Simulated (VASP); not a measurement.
# WC (R-3m) in VASP: single point with PBE

Aim: the single point of WC with PBE.

Program: VASP 6.6.1. These are calculated values, not measurements. Logs are shortened: lines on timing, memory, paths and dates and some standing lists are left out, and cuts for length are marked.

## Step 1: The cell of the first run

The structure is trigonal, space group R-3m (No. 166). Conventional cell: a = 2.464 Å, b = 2.464 Å, c = 11.770 Å, α = 90.00°, β = 90.00°, γ = 120.00°. W (site symmetry -3m) has 6 C at 2.42 Å and 6 W at 2.46 Å within 3.2 Å. Within 3.2 Å of C (site symmetry -3m) lie 6 W at 2.42 Å and 6 C at 2.46 Å.

## Step 2: Single point, PBE

File INCAR:

```
SYSTEM = WC
  PREC = Accurate
  ENCUT = 520
  EDIFF = 1E-6
  ISMEAR = 0
  SIGMA = 0.1
  LREAL = .False.
  LASPH = .True.
  NELM = 100
  ALGO = Normal
  ISIF = 2
  LWAVE = .False.
  LCHARG = .True.
  GGA = PE
  LELF = .True.
  LVHAR = .True.
  NBANDS = 16
```

File KPOINTS:

```
regular mesh
0
Gamma
  9 9 9
  0 0 0
```

File POSCAR:

```
WC
1.0
    1.2317837176      0.7111706609      3.9234592485
   -1.2317837176      0.7111706609      3.9234592485
    0.0000000000     -1.4223413218      3.9234592485
W C
1 1
Direct
    0.0000000000      0.0000000000      0.0000000000
    0.5000000000      0.5000000000      0.5000000000
```

Potentials or basis: VASP PAW PBE potentials, release 64 (W_sv, C).

Command:

```
cat potpaw_PBE.64/W_sv/POTCAR potpaw_PBE.64/C/POTCAR > POTCAR
mpirun -np 1 vasp_std > vasp.out
```

OUTCAR:

```text
SYSTEM = WC
   PREC = Accurate
   ENCUT = 520
   EDIFF = 1E-6
   ISMEAR = 0
   LREAL = .False.
   LASPH = .True.
   NELM = 100
   ISIF = 2
   GGA = PE

 ion  position               nearest neighbor table
   1  0.000  0.000  0.000-   2 2.42   2 2.42   2 2.42   2 2.42   2 2.42   2 2.42
   2  0.500  0.500  0.500-   1 2.42   1 2.42   1 2.42   1 2.42   1 2.42   1 2.42

  LATTYP: Found a trigonal (rhomboedric) cell.
 ALAT       =     4.1733185010
 COS(alpha) =     0.8257648184

  Lattice vectors:

 A1 = (   1.2317837176,   0.7111706609,   3.9234592485)
 A2 = (  -1.2317837176,   0.7111706609,   3.9234592485)
 A3 = (   0.0000000000,  -1.4223413218,   3.9234592485)

Analysis of symmetry for initial positions (statically):
=====================================================================
 Subroutine PRICEL returns:
 Original cell was already a primitive cell.

 Routine SETGRP: Setting up the symmetry group for a
 trigonal (rhombohedral) supercell.

 Subroutine GETGRP returns: Found 12 space group operations
 (whereof 12 operations were pure point group operations)
 out of a pool of 12 trial point group operations.

The static configuration has the point symmetry D_3d.

Analysis of symmetry for dynamics (positions and initial velocities):
=====================================================================
 Subroutine PRICEL returns:
 Original cell was already a primitive cell.

 Routine SETGRP: Setting up the symmetry group for a
 trigonal (rhombohedral) supercell.

 Subroutine GETGRP returns: Found 12 space group operations
 (whereof 12 operations were pure point group operations)
 out of a pool of 12 trial point group operations.

The dynamic configuration has the point symmetry D_3d.

 Subroutine INISYM returns: Found 12 space group operations
 (whereof 12 operations are pure point group operations),
 and found     1 'primitive' translations

----------------------------------------------------------------------------------------

                                     Primitive cell

  volume of cell :      20.6219

  direct lattice vectors                    reciprocal lattice vectors
     1.231783718  0.711170661  3.923459248     0.405915416  0.234355375  0.084959041
    -1.231783718  0.711170661  3.923459248    -0.405915416  0.234355375  0.084959041
     0.000000000 -1.422341322  3.923459248     0.000000000 -0.468710749  0.084959041

  length of vectors
     4.173318501  4.173318501  4.173318501     0.476348407  0.476348407  0.476348407

  position of ions in fractional coordinates (direct lattice)
[... 75 lines left out ...]
   LSORBIT =      F    spin-orbit coupling
   LASPH  =      T    aspherical Exc in radial PAW
   ENCUT  =  520.0 eV  38.22 Ry    6.18 a.u.   7.76  7.76  7.76*2*pi/ulx,y,z
   NELM   =    100;   NELMIN=  2; NELMDL= -5     # of ELM steps
   EDIFF  = 0.1E-05   stopping-criterion for ELM
   LREAL  =      F    real-space projection
   EDIFFG = 0.1E-04   stopping-criterion for IOM
   NSW    =      0    number of steps for IOM
   IBRION =     -1    ionic relax: 0-MD 1-quasi-New 2-CG
   NFREE  =      0    steps in history (QN), initial steepest desc. (CG)
   ISIF   =      2    stress and relaxation
   ISYM   =      2    0-nonsym 1-usesym 2-fastsym
   POTIM  = 0.5000    time-step for ionic-motion
   TEBEG  =    0.0;   TEEND  =   0.0 temperature during run
   PSTRESS=    0.0 pullay stress
   NELECT =      18.0000    total number of electrons
   NUPDOWN=      -1.0000    fix difference up-down
   EMIN   =  10.00;   EMAX   =-10.00  energy-range for DOS
   EFERMI =   0.00;   METHOD = LEGACY
   ISMEAR =     0;   SIGMA  =   0.10  broadening in eV -4-tet -1-fermi 0-gaus
   EFERMI_NEDOS =   21; number of points for ismear=-14 and -15
   IALGO  =     38    algorithm
   IMIX   =      4    mixing-type and parameters
     AMIX     =   0.40;   BMIX     =  1.00
     AMIX_MAG =   1.60;   BMIX_MAG =  1.00
  volume/ion in A,a.u.               =      10.31        69.58
  Fermi-wavevector in a.u.,A,eV,Ry     =   1.564550  2.956571 33.304567  2.447817
  Thomas-Fermi vector in A             =   2.667157
   LORBIT       =      0    0 simple, 1 ext, 2 COOP (PROOUT), +10 PAW based schemes
   GGA     = PE    functional components
   LHFCALC =     F    Hartree Fock is set to
   AEXX    =    0.0000 exact exchange contribution
   IVDW    =     0    specifies the selected vdW correction
   LEPSILON=     F    determine dielectric tensor
   LRPA    =     F    only Hartree local field effects (RPA)
 non-spin polarized calculation
 Gauss-broadening in eV      SIGMA  =   0.10
  energy-cutoff  :      520.00
  volume of cell :       20.62
 maximum number of plane-waves:       571
   NGX = 15   NGY = 15   NGZ = 15

 number of electron      18.0000002 magnetization

 Free energy of the ion-electron system (eV)
  ---------------------------------------------------
  ext. energy  EPLUGINS =         0.00000000
  ---------------------------------------------------
  free energy    TOTEN  =       -17.20214591 eV

  energy without entropy =      -17.19746723  energy(sigma->0) =      -17.19980657

 E-fermi :  11.9565     XC(G=0): -13.8510

 val. band max:       11.9082862315   @ k =  -0.3333   0.3333   0.2222
 cond. band min:      11.9821824647   @ k =   0.4444   0.1111   0.1111
 fundamental gap:      0.0738962332
 Fermi energy:        11.9565223947

 k-point     1 :       0.0000    0.0000    0.0000
  band No.  band energies     occupation
      1     -62.5953      2.00000
      2     -27.0862      2.00000
      3     -25.2579      2.00000
      4     -25.2579      2.00000
      5      -3.3906      2.00000
      6       4.4854      2.00000
[... 433 lines left out ...]
      3     -26.5426      2.00000
      4     -25.9869      2.00000
      5       0.7141      2.00000
      6       4.8172      2.00000
[... 8 lines left out ...]
     15      26.9415      0.00000
     16      27.6454      0.00000

 [... further k-points ...]
[... 5 lines left out ...]
  --------------------------------------------------------------------------------------
  -------------------------------------------------------------------------------------
  Total       13.4188629     13.4188629     -7.1527951      0.0000000     -0.0000000      0.0000000
  in kB     1042.5517233   1042.5517232   -555.7221160      0.0000000     -0.0000000      0.0000000
  external PRESSURE =     509.7937768 kB  Pullay stress =       0.0000000 kB

 VOLUME and BASIS-vectors are now :
 -----------------------------------------------------------------------------
  energy-cutoff  :      520.00
  volume of cell :       20.62
      direct lattice vectors                 reciprocal lattice vectors
     1.231783718  0.711170661  3.923459248     0.405915416  0.234355375  0.084959041
    -1.231783718  0.711170661  3.923459248    -0.405915416  0.234355375  0.084959041
     0.000000000 -1.422341322  3.923459248     0.000000000 -0.468710749  0.084959041

 POSITION                                       TOTAL-FORCE (eV/Angst)
 -----------------------------------------------------------------------------------
      0.00000      0.00000      0.00000         0.000000      0.000000      0.000000
      0.00000      0.00000      5.88519        -0.000000     -0.000000     -0.000000
 -----------------------------------------------------------------------------------
    total drift:                               -0.000000     -0.000000     -0.000000

  FREE ENERGIE OF THE ION-ELECTRON SYSTEM (eV)
  ---------------------------------------------------
  free  energy   TOTEN  =       -17.2021459136 eV

  energy  without entropy=      -17.1974672350  energy(sigma->0) =      -17.19980657
```

OSZICAR:

```text
N       E                     dE             d eps       ncg     rms          rms(c)
DAV:   1     0.112908971243E+03    0.11291E+03   -0.93745E+03  2720   0.126E+03
DAV:   2    -0.153154450363E+02   -0.12822E+03   -0.12319E+03  3280   0.330E+02
DAV:   3    -0.180668292396E+02   -0.27514E+01   -0.27403E+01  2992   0.465E+01
DAV:   4    -0.180798233235E+02   -0.12994E-01   -0.12994E-01  3456   0.359E+00
DAV:   5    -0.180799257265E+02   -0.10240E-03   -0.10240E-03  3016   0.294E-01    0.309E+01
DAV:   6    -0.175441066930E+02    0.53582E+00   -0.39870E+00  3608   0.142E+01    0.139E+01
DAV:   7    -0.173357746344E+02    0.20833E+00   -0.20746E+00  3416   0.804E+00    0.865E+00
DAV:   8    -0.172017810576E+02    0.13399E+00   -0.36843E-01  3280   0.496E+00    0.261E-01
DAV:   9    -0.172023822553E+02   -0.60120E-03   -0.14954E-02  3016   0.950E-01    0.173E-01
DAV:  10    -0.172021834925E+02    0.19876E-03   -0.95256E-04  3544   0.296E-01    0.792E-02
DAV:  11    -0.172021468518E+02    0.36641E-04   -0.92152E-05  3080   0.102E-01    0.394E-02
DAV:  12    -0.172021459136E+02    0.93826E-06   -0.73328E-06  3056   0.214E-02
   1 F= -.17202146E+02 E0= -.17199807E+02  d E =-.467868E-02
```

Wall time 28 s (1 thread of AMD EPYC 9R45 (Zen 5), shared host); peak memory 0.17 GiB.

What came out:

| Quantity | Value |
| --- | --- |
| Free energy | -17.2021 eV |
| Pressure | 51.0 GPa |
| Band gap on the k mesh | zero (band 9 reaches 12.84 eV, above the bottom of band 10 at 10.99 eV) |

Caveat: spin-orbit coupling is left out, which moves the levels of the heavy elements.
